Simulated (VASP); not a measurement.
Here is a VASP 6.6.1 calculation.

The input INCAR:

```
SYSTEM = Si7O16
PREC     = Accurate       ! precision mode
ENCUT    = 520            ! plane-wave cutoff, eV
EDIFF    = 1E-6           ! SCF threshold, eV
ISMEAR   = -1             ! smearing method
SIGMA    = 0.01           ! smearing width, eV
LREAL    = .FALSE.        ! projectors in reciprocal space
LASPH    = .TRUE.         ! aspherical terms in the spheres
NELM     = 200            ! most SCF steps
ALGO     = Normal         ! electronic algorithm
ISIF     = 2              ! what is computed and relaxed
LWAVE    = .FALSE.        ! write WAVECAR
LCHARG   = .TRUE.         ! write CHGCAR
ISPIN    = 2              ! spin polarisation
MAGMOM   = 0.043 0.043 0.043 0.043 0.043 0.043 0.043 0.043 0.043 0.043 0.043 0.043 0.043 0.043 0.043 0.043 0.043 0.043 0.043 0.043 0.043 0.043 0.043 ! initial moments
LORBIT   = 11             ! projections on sites
NUPDOWN  = 1.0            ! fixed moment
GGA      = PE             ! functional
LELF     = .TRUE.         ! ELF
LVHAR    = .TRUE.       
NBANDS   = 83             ! bands
NELECT   = 127.0        
GGA_COMPAT= .FALSE.
```

Contents of KPOINTS:

```
regular mesh
0
G
  1 1 1
  0 0 0
```

File POSCAR:

```
Si7O16
1.0
    0.0000000000      5.0813926900      7.0944098900
    5.0813926900      0.0000000000      7.0944098900
    5.0813926900      5.0813926900      0.0000000000
Si O
7 16
Direct
    0.2806980554      0.2083086491      0.4896200914
    0.7863952728      0.7245628148      0.9817957623
    0.4766036876      0.5217027410     -0.2544317224
    0.6266026892      0.1456288403      0.6308732411
    0.3871358040      0.8584158538      0.3604661295
    0.8732231085      0.3680568762      0.8476505837
   -0.0272850704      0.0216841817      0.2727978808
    0.0979693003      0.3001172275      0.6949847668
    0.5896233090      0.8186969255      0.1773603188
    0.4908104899      0.3136746031      0.7796427882
    0.9778768867      0.8262542811      0.3391598802
    0.4753577259      0.1739076917      0.5266400158
    1.0086856045      0.6176624891      1.0155950657
    0.1895035744      0.9896859748      0.2543432482
    0.7275924584      0.4221384038      0.7129974441
   -0.0979049036      0.1806724641      0.0467451102
    0.4316895058      0.6369517368      0.5026679213
    0.3547045129     -0.0307837026      0.5225345182
    0.7649432254      0.5743568922      0.9275925664
    0.3329857619      0.6627609047      0.9108927150
    0.7965225650      0.1783981271      0.4479976652
    0.2352742973      0.3181818831      0.2639648197
    0.7351468510      0.9197120002      0.7834023876
```

Potentials or basis: VASP PAW PBE potentials, release 64 (Si, O).

Command:

```bash
$ cat potpaw_PBE.64/Si/POTCAR potpaw_PBE.64/O/POTCAR > POTCAR
$ mpirun -np 1 vasp_gam > vasp.out
```

(1) What does it give for the largest force?

## Answers

(1) 0.387 eV/Å.

Caveat: the k points lie up to 0.98 Å⁻¹ apart, too coarse for converged energies, forces and pressures; the cell carries a net charge on a neutralising background, which shifts energy and pressure; the total moment is fixed, so each spin has its own Fermi level and the state may be an excited one.

The PBE single point behind this (23 atoms in its input) needed 5.9 min of wall time on one MPI rank of Intel Xeon 8259CL. The host was shared, so the time is rough.
